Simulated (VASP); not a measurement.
# InSe2 (Aem2) in VASP: further runs

The runs below take InSe2 through single point, with PBEsol.

Program: VASP 6.6.1. These are calculated values, not measurements. Logs are shortened: lines on timing, memory, paths and dates and some standing lists are left out, and cuts for length are marked.

**1. The cell of the first run**

It takes space group Aem2 (No. 39, orthorhombic). Conventional cell: a = 9.341 Å, b = 5.420 Å, c = 5.420 Å, α = 90.00°, β = 90.00°, γ = 90.00°. Within 3.9 Å of In (site symmetry m) lie 9 Se at 2.78 to 3.45 Å and 4 In at 3.83 Å. Se (site symmetry m) has 5 In at 2.78 to 3.16 Å and 12 Se at 3.68 to 4.00 Å within 4.1 Å. Within 3.6 Å of Se (site symmetry 2) lie 4 Se at 2.71 Å and 4 In at 3.27 to 3.45 Å.

**2. Single point, PBEsol (atoms displaced along a vibrational mode)**

INCAR reads:

```
SYSTEM = InSe2
ALGO     = Normal         ! electronic algorithm
EDIFF    = 1E-6           ! SCF threshold, eV
ENCUT    = 520            ! plane-wave cutoff, eV
GGA      = PS             ! functional
ISIF     = 2              ! what is computed and relaxed
ISMEAR   = 0              ! smearing method
LASPH    = .TRUE.         ! aspherical terms in the spheres
LCHARG   = .FALSE.        ! write CHGCAR
LREAL    = .FALSE.        ! projectors in reciprocal space
LWAVE    = .FALSE.        ! write WAVECAR
NBANDS   = 34             ! bands
NELM     = 100            ! most SCF steps
PREC     = Accurate       ! precision mode
SIGMA    = 0.15           ! smearing width, eV
```

KPOINTS reads:

```
k-points
0
G
  12 12 6
  0 0 0
```

POSCAR reads:

```
InSe2
1.0
    3.8327851473      0.0000000000      0.0000000000
    0.0000000000      3.8327851473      0.0000000000
    0.0000000000      0.0000000000      9.3405131992
In Se
2 4
Direct
   -0.0121917155      0.4878082845      0.7051148767
    0.4878082845     -0.0121917155      0.2948851233
   -0.0099474996      0.4900525004      0.3669879178
    0.4900525004     -0.0099474996      0.6330120822
    0.0276733532      0.0276733532      0.0000000000
    0.5276733532      0.5276733532      0.0000000000
```

Potentials or basis: VASP PAW PBE potentials, release 64 (In_d, Se).

Launch:

```sh
cat potpaw_PBE.64/In_d/POTCAR potpaw_PBE.64/Se/POTCAR > POTCAR
mpirun -np 1 vasp_std > vasp.out
```

OUTCAR:

```text
SYSTEM = InSe2
   EDIFF = 1E-6
   ENCUT = 520
   GGA = PS
   ISIF = 2
   ISMEAR = 0
   LASPH = .TRUE.
   LREAL = .FALSE.
   NELM = 100
   PREC = Accurate

 ion  position               nearest neighbor table
   1  0.988  0.488  0.705-   4 2.78   4 2.79   4 2.79   4 2.80   3 3.16   5 3.27   6 3.27
   2  0.488  0.988  0.295-   3 2.78   3 2.79   3 2.79   3 2.80   4 3.16   5 3.27   6 3.27
   3  0.990  0.490  0.367-   2 2.78   2 2.79   2 2.79   2 2.80   1 3.16
   4  0.490  0.990  0.633-   1 2.78   1 2.79   1 2.79   1 2.80   2 3.16
   5  0.028  0.028  0.000-   6 2.71   6 2.71   6 2.71   6 2.71   1 3.27   2 3.27
   6  0.528  0.528  0.000-   5 2.71   5 2.71   5 2.71   5 2.71   1 3.27   2 3.27

  LATTYP: Found a simple tetragonal cell.
 ALAT       =     3.8327851473
 C/A-ratio  =     2.4370041211

  Lattice vectors:

 A1 = (   3.8327851473,   0.0000000000,   0.0000000000)
 A2 = (   0.0000000000,   3.8327851473,   0.0000000000)
 A3 = (   0.0000000000,   0.0000000000,   9.3405131992)

Analysis of symmetry for initial positions (statically):
=====================================================================
 Subroutine PRICEL returns:
 Original cell was already a primitive cell.

 Routine SETGRP: Setting up the symmetry group for a
 simple tetragonal supercell.

 Subroutine GETGRP returns: Found  4 space group operations
 (whereof  2 operations were pure point group operations)
 out of a pool of 16 trial point group operations.

The static configuration has the point symmetry C_2 .
 The point group associated with its full space group is C_2v.

Analysis of symmetry for dynamics (positions and initial velocities):
=====================================================================
 Subroutine PRICEL returns:
 Original cell was already a primitive cell.

 Routine SETGRP: Setting up the symmetry group for a
 simple tetragonal supercell.

 Subroutine GETGRP returns: Found  4 space group operations
 (whereof  2 operations were pure point group operations)
 out of a pool of 16 trial point group operations.

The dynamic configuration has the point symmetry C_2 .
 The point group associated with its full space group is C_2v.

 Subroutine INISYM returns: Found  4 space group operations
 (whereof  2 operations are pure point group operations),
 and found     1 'primitive' translations

----------------------------------------------------------------------------------------

                                     Primitive cell

  volume of cell :     137.2144

  direct lattice vectors                    reciprocal lattice vectors
     3.832785147  0.000000000  0.000000000     0.260906876  0.000000000  0.000000000
     0.000000000  3.832785147  0.000000000     0.000000000  0.260906876  0.000000000
     0.000000000  0.000000000  9.340513199     0.000000000  0.000000000  0.107060499

  length of vectors
     3.832785147  3.832785147  9.340513199     0.260906876  0.260906876  0.107060499

  position of ions in fractional coordinates (direct lattice)
     0.987808284  0.487808284  0.705114877
     0.487808284  0.987808284  0.294885123
     0.990052500  0.490052500  0.366987918
     0.490052500  0.990052500  0.633012082
     0.027673353  0.027673353  0.000000000
     0.527673353  0.527673353  0.000000000

  ion indices of the primitive-cell ions
   primitive index   ion index
                 1           1
                 2           2
                 3           3
                 4           4
                 5           5
                 6           6

----------------------------------------------------------------------------------------

 KPOINTS: k-points

Automatic generation of k-mesh.
 Grid dimensions read from file:
 generate k-points for:   12   12    6

 Generating k-lattice:

  Cartesian coordinates                     Fractional coordinates (reciprocal lattice)
     0.021742240  0.000000000  0.000000000     0.083333333  0.000000000  0.000000000
     0.000000000  0.021742240  0.000000000     0.000000000  0.083333333  0.000000000
     0.000000000  0.000000000  0.017843416     0.000000000  0.000000000  0.166666667

  Length of vectors
     0.021742240  0.021742240  0.017843416

  Shift w.r.t. Gamma in fractional coordinates (k-lattice)
     0.000000000  0.000000000  0.000000000

 Subroutine IBZKPT returns following result:
 ===========================================

 Found    172 irreducible k-points:

 Following reciprocal coordinates:
            Coordinates               Weight
  0.000000  0.000000  0.000000      1.000000
  0.083333  0.000000  0.000000      4.000000
  0.166667  0.000000  0.000000      4.000000
  0.250000  0.000000  0.000000      4.000000
  0.333333  0.000000  0.000000      4.000000
  0.416667  0.000000  0.000000      4.000000
[... 16 lines left out ...]
  0.333333  0.166667  0.000000      4.000000
 -0.166667  0.333333  0.000000      4.000000
 [... further k-points ...]
   k-points           NKPTS =    172   k-points in BZ     NKDIM =    172   number of bands    NBANDS=     34
   number of dos      NEDOS =    301   number of ions     NIONS =      6
   total plane-waves  NPLWV =  63000
   dimension x,y,z NGX =    30 NGY =   30 NGZ =   70
   dimension x,y,z NGXF=    60 NGYF=   60 NGZF=  140
   ions per type =               2   4
   NGX,Y,Z   is equivalent  to a cutoff of  13.01, 13.01, 12.46 a.u.
   NGXF,Y,Z  is equivalent  to a cutoff of  26.02, 26.02, 24.92 a.u.
 SYSTEM =  InSe2
   PREC   = accura    normal or accurate (medium, high low for compatibility)
   ISTART =      0    job   : 0-new  1-cont  2-samecut
   ICHARG =      2    charge: 1-file 2-atom 10-const
   ISPIN  =      1    spin polarized calculation?
   LNONCOLLINEAR =      F non collinear calculations
   LSORBIT =      F    spin-orbit coupling
   LASPH  =      T    aspherical Exc in radial PAW
   ENCUT  =  520.0 eV  38.22 Ry    6.18 a.u.   7.13  7.13 17.37*2*pi/ulx,y,z
   NELM   =    100;   NELMIN=  2; NELMDL= -5     # of ELM steps
   EDIFF  = 0.1E-05   stopping-criterion for ELM
   LREAL  =      F    real-space projection
   EDIFFG = 0.1E-04   stopping-criterion for IOM
   NSW    =      0    number of steps for IOM
   IBRION =     -1    ionic relax: 0-MD 1-quasi-New 2-CG
   NFREE  =      0    steps in history (QN), initial steepest desc. (CG)
   ISIF   =      2    stress and relaxation
   ISYM   =      2    0-nonsym 1-usesym 2-fastsym
   POTIM  = 0.5000    time-step for ionic-motion
   TEBEG  =    0.0;   TEEND  =   0.0 temperature during run
   PSTRESS=    0.0 pullay stress
   NELECT =      50.0000    total number of electrons
   NUPDOWN=      -1.0000    fix difference up-down
   EMIN   =  10.00;   EMAX   =-10.00  energy-range for DOS
   EFERMI =   0.00;   METHOD = LEGACY
   ISMEAR =     0;   SIGMA  =   0.15  broadening in eV -4-tet -1-fermi 0-gaus
   EFERMI_NEDOS =   21; number of points for ismear=-14 and -15
   IALGO  =     38    algorithm
   IMIX   =      4    mixing-type and parameters
     AMIX     =   0.40;   BMIX     =  1.00
     AMIX_MAG =   1.60;   BMIX_MAG =  1.00
  volume/ion in A,a.u.               =      22.87       154.33
  Fermi-wavevector in a.u.,A,eV,Ry     =   1.169315  2.209685 18.603220  1.367298
  Thomas-Fermi vector in A             =   2.305790
   LORBIT       =      0    0 simple, 1 ext, 2 COOP (PROOUT), +10 PAW based schemes
   GGA     = PS    functional components
   LHFCALC =     F    Hartree Fock is set to
   AEXX    =    0.0000 exact exchange contribution
   IVDW    =     0    specifies the selected vdW correction
   LEPSILON=     F    determine dielectric tensor
   LRPA    =     F    only Hartree local field effects (RPA)
 non-spin polarized calculation
 Gauss-broadening in eV      SIGMA  =   0.15
  energy-cutoff  :      520.00
  volume of cell :      137.21
 maximum number of plane-waves:      3724
 NGX is ok and might be reduce to    30
   NGX = 15   NGY = 15   NGZ = 35

 number of electron      49.9999998 magnetization

 Free energy of the ion-electron system (eV)
  ---------------------------------------------------
  ext. energy  EPLUGINS =         0.00000000
  ---------------------------------------------------
  free energy    TOTEN  =       -22.77134032 eV

  energy without entropy =      -22.75595384  energy(sigma->0) =      -22.76364708

 E-fermi :   5.5322     XC(G=0): -10.3348

 val. band max:        5.5226177390   @ k =  -0.2500   0.3333   0.3333
 cond. band min:       5.5404693794   @ k =  -0.2500   0.4167   0.1667
 fundamental gap:      0.0178516404
 Fermi energy:         5.5321726706

 k-point     1 :       0.0000    0.0000    0.0000
  band No.  band energies     occupation
      1      -9.8954      2.00000
      2      -9.0873      2.00000
      3      -9.0224      2.00000
      4      -8.8241      2.00000
      5      -8.8193      2.00000
      6      -8.7666      2.00000
[... 26 lines left out ...]
     33      11.7225      0.00000
     34      11.8572      0.00000

 k-point     2 :       0.0833    0.0000    0.0000
  band No.  band energies     occupation
      1      -9.8375      2.00000
      2      -9.0744      2.00000
      3      -9.0051      2.00000
      4      -8.8193      2.00000
      5      -8.8143      2.00000
      6      -8.7702      2.00000
[... 26 lines left out ...]
     33      11.6147      0.00000
     34      11.8342      0.00000

 k-point     3 :       0.1667    0.0000    0.0000
  band No.  band energies     occupation
      1      -9.6660      2.00000
      2      -9.0399      2.00000
      3      -8.9593      2.00000
      4      -8.8069      2.00000
      5      -8.8014      2.00000
      6      -8.7795      2.00000
[... 26 lines left out ...]
     33      11.3109      0.00000
     34      11.7579      0.00000

 k-point     4 :       0.2500    0.0000    0.0000
  band No.  band energies     occupation
      1      -9.3905      2.00000
      2      -8.9947      2.00000
      3      -8.8976      2.00000
      4      -8.8110      2.00000
      5      -8.8046      2.00000
      6      -8.7917      2.00000
[... 26 lines left out ...]
     33      11.4220      0.00000
     34      11.6495      0.00000

 k-point     5 :       0.3333    0.0000    0.0000
  band No.  band energies     occupation
      1      -9.0658      2.00000
      2      -8.9513      2.00000
      3      -8.8366      2.00000
      4      -8.8192      2.00000
      5      -8.8148      2.00000
      6      -8.8091      2.00000
[... 621 lines left out ...]
 k-point    22 :      -0.1667    0.2500    0.0000
  band No.  band energies     occupation
      1      -9.2000      2.00000
      2      -9.0098      2.00000
      3      -8.9502      2.00000
      4      -8.8119      2.00000
      5      -8.8061      2.00000
      6      -8.7932      2.00000
[... 26 lines left out ...]
     33      11.1138      0.00000
     34      12.0402      0.00000

 k-point    23 :       0.3333    0.1667    0.0000
  band No.  band energies     occupation
      1      -9.0054      2.00000
      2      -8.9868      2.00000
      3      -8.9452      2.00000
      4      -8.8217      2.00000
      5      -8.8105      2.00000
      6      -8.8078      2.00000
[... 26 lines left out ...]
     33      11.2898      0.00000
     34      11.7703      0.00000

 k-point    24 :      -0.1667    0.3333    0.0000
  band No.  band energies     occupation
      1      -9.0063      2.00000
      2      -8.9864      2.00000
      3      -8.9433      2.00000
      4      -8.8208      2.00000
      5      -8.8114      2.00000
      6      -8.8077      2.00000
[... 26 lines left out ...]
     33      11.2686      0.00000
     34      11.7684      0.00000

 [... further k-points ...]

------------------------ aborting loop because EDIFF is reached ----------------------------------------

  FORCE on cell =-STRESS in cart. coord.  units (eV):
  Direction    XX          YY          ZZ          XY          YZ          ZX
  --------------------------------------------------------------------------------------
  -------------------------------------------------------------------------------------
  Total       -0.0777376     -0.0777376      0.1414645     -0.0240291     -0.0000000      0.0000000
  in kB       -0.9076994     -0.9076994      1.6518037     -0.2805742     -0.0000000      0.0000000
  external PRESSURE =      -0.0545317 kB  Pullay stress =       0.0000000 kB

 VOLUME and BASIS-vectors are now :
 -----------------------------------------------------------------------------
  energy-cutoff  :      520.00
  volume of cell :      137.21
      direct lattice vectors                 reciprocal lattice vectors
     3.832785147  0.000000000  0.000000000     0.260906876  0.000000000  0.000000000
     0.000000000  3.832785147  0.000000000     0.000000000  0.260906876  0.000000000
     0.000000000  0.000000000  9.340513199     0.000000000  0.000000000  0.107060499

 POSITION                                       TOTAL-FORCE (eV/Angst)
 -----------------------------------------------------------------------------------
      3.78606      1.86966      6.58613        -0.012730     -0.012730     -0.013234
      1.86966      3.78606      2.75438        -0.012730     -0.012730      0.013234
      3.79466      1.87827      3.42786        -0.010090     -0.010090     -0.012387
      1.87827      3.79466      5.91266        -0.010090     -0.010090      0.012387
      0.10607      0.10607      0.00000         0.022820      0.022820      0.000000
      2.02246      2.02246      0.00000         0.022820      0.022820      0.000000
 -----------------------------------------------------------------------------------
    total drift:                                0.001009      0.001009      0.000012

  FREE ENERGIE OF THE ION-ELECTRON SYSTEM (eV)
  ---------------------------------------------------
  free  energy   TOTEN  =       -22.7713403160 eV

  energy  without entropy=      -22.7559538363  energy(sigma->0) =      -22.76364708
```

It took 10 min on 1 thread of Intel Xeon Platinum 8259CL at 2.50GHz (Skylake/Cascade Lake), shared host; peak memory 0.7 GiB.

What came out:

```yaml
Free_energy: -22.7713 eV
Pressure: 0.0 GPa
Largest_force: 0.032 eV/Å
Band_gap_on_the_k_mesh: zero (bands 25 and 26 overlap by 2.01 eV)
```

Forces on the atoms (eV/Å):
```
In  -0.013 -0.013 -0.013
In  -0.013 -0.013  0.013
Se  -0.010 -0.010 -0.012
Se  -0.010 -0.010  0.012
Se   0.023  0.023  0.000
Se   0.023  0.023  0.000
```

Stress tensor (GPa, compression positive):
```
-0.09 -0.03  0.00
-0.03 -0.09  0.00
 0.00  0.00  0.17
```

Levels at points of the mesh, in eV from the Fermi level:
| k point | band 21 | band 22 | band 23 | band 24 | band 25 | band 26 | band 27 | band 28 | band 29 | band 30 |
| --- | --- | --- | --- | --- | --- | --- | --- | --- | --- | --- |
| (0.00, 0.00, 0.00) | -2.36 | -1.86 | -1.70 | -1.69 | 0.29 | 0.78 | 3.09 | 3.09 | 3.31 | 4.63 |
| (0.50, 0.00, 0.00) | -1.91 | -1.91 | -1.25 | -1.25 | -0.89 | -0.89 | 2.01 | 2.01 | 3.17 | 3.17 |
| (0.50, 0.50, 0.00) | -3.69 | -3.68 | -1.50 | -1.50 | -0.95 | -0.93 | 2.69 | 2.74 | 3.94 | 3.96 |
| (0.00, 0.00, 0.50) | -2.53 | -1.61 | -1.61 | -0.84 | 0.27 | 0.84 | 2.09 | 3.09 | 3.10 | 3.41 |
| (0.50, 0.00, 0.50) | -1.59 | -1.59 | -0.91 | -0.91 | -0.85 | -0.85 | 1.31 | 1.31 | 3.71 | 3.71 |
| (0.50, 0.50, 0.50) | -3.48 | -3.48 | -2.02 | -1.81 | -1.44 | -1.19 | 3.70 | 3.72 | 4.86 | 4.86 |

Caveat: the cell differs from its parent crystal (atoms displaced along a vibrational mode); the PAW data sets were made with another functional, which shifts forces and pressure a little; spin-orbit coupling is left out, which moves the levels of the heavy elements.

(Continued in part 2 of 2.)

The gap in the log of VASP goes by the Fermi energy; the results here count the filled bands.